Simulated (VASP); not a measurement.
Wanted: the native input for a VASP 6.6.1 run.

- Task: single point
- Functional: PBE
- Potentials or basis: VASP PAW PBE potentials, release 64 (Mg)
- Cutoff: 520 eV
- k mesh: 9 × 9 × 8
- Occupations: gaussian, width 0.1 eV
- Spin: no spin polarisation
- Dipole correction: no
- Further INCAR settings: ALGO = Normal; EDIFF = 1e-06; NBANDS = 7

The structure of Mg lies in POSCAR:

```
Mg
1.0
    5.1119898234      0.0000000000      0.0000000000
   -2.5559949117      4.4271130510      0.0000000000
    0.0000000000      0.0000000000      4.7345900000
Mg
1
Direct
    0.0000000000      0.0000000000      0.5000000000
```

These files were run (other wordings do the same):

INCAR

```
SYSTEM = Mg
  PREC = Accurate
  ENCUT = 520
  EDIFF = 1E-6
  ISMEAR = 0
  SIGMA = 0.1
  LREAL = .False.
  LASPH = .True.
  NELM = 120
  ALGO = Normal
  ISIF = 2
  LWAVE = .False.
  LCHARG = .False.
  GGA = PE
  NBANDS = 7
  GGA_COMPAT = .False.
```

KPOINTS

```
regular mesh
0
Gamma
  9 9 8
  0 0 0
```

Potentials or basis: VASP PAW PBE potentials, release 64 (Mg).

Run with:

```console
$ cat potpaw_PBE.64/Mg/POTCAR > POTCAR
$ mpirun -np 1 vasp_std > vasp.out
```

It gave:

```yaml
Pressure: -0.4 GPa
Band_gap_on_the_k_mesh: 0.92 eV, indirect (least direct gap 2.05 eV)
```

It took 54 s on 1 thread of Intel Xeon 8259CL (shared host), peak memory 0.24 GiB.
